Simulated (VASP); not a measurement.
A run of VASP 6.6.1 is set up as follows.

File INCAR:

```
PREC = Accurate
ENCUT = 600
EDIFF = 1E-6
ISMEAR = -1
SIGMA = 0.08
LREAL = F
LASPH = T
NELM = 100
ALGO = Normal
ISIF = 3
LWAVE = F
LCHARG = F
GGA = PE
IBRION = 2
NSW = 32
EDIFFG = -0.005
PSTRESS = 490.0
```

File KPOINTS:

```
Automatic mesh
0
Gamma
  15 15 15
```

Contents of POSCAR:

```
Sb
1.0
   -2.6765806706      2.6765806706      1.4163288421
    2.6765806706     -2.6765806706      1.4163288421
    2.6765806706      2.6765806706     -1.4163288421
Sb
2
Direct
   -0.3750000000     -0.1250000000     -0.2500000000
    0.3750000000      0.1250000000      0.2500000000
```

Potentials or basis: VASP PAW PBE potentials, release 64 (Sb).

Launch:

```sh
$ cat potpaw_PBE.64/Sb/POTCAR > POTCAR
$ mpirun -np 1 vasp_std > vasp.out
```

Task: Predict the band gap on the k mesh.

Result: Zero (bands 5 and 6 overlap by 7.70 eV).

Task: Predict the space group after relaxing (to 0.1 Å).

Result: I4_1/amd (No. 141).

Final structure:
```
CELL_PARAMETERS angstrom
-2.67902 2.67902 1.41764
2.67902 -2.67902 1.41764
2.67902 2.67902 -1.41764
ATOMIC_POSITIONS crystal
Sb 0.62500 0.87500 0.75000
Sb 0.37500 0.12500 0.25000
```

Caveat: the cell is relaxed towards a set pressure, so the run minimises the enthalpy, not the energy; spin-orbit coupling is left out, which moves the levels of the heavy elements.

Cost: the PBE cell relaxation behind this (2 atoms in its input) took 87 s on one MPI rank of Intel Xeon Platinum 8488C (Sapphire Rapids). The host was shared with other jobs.
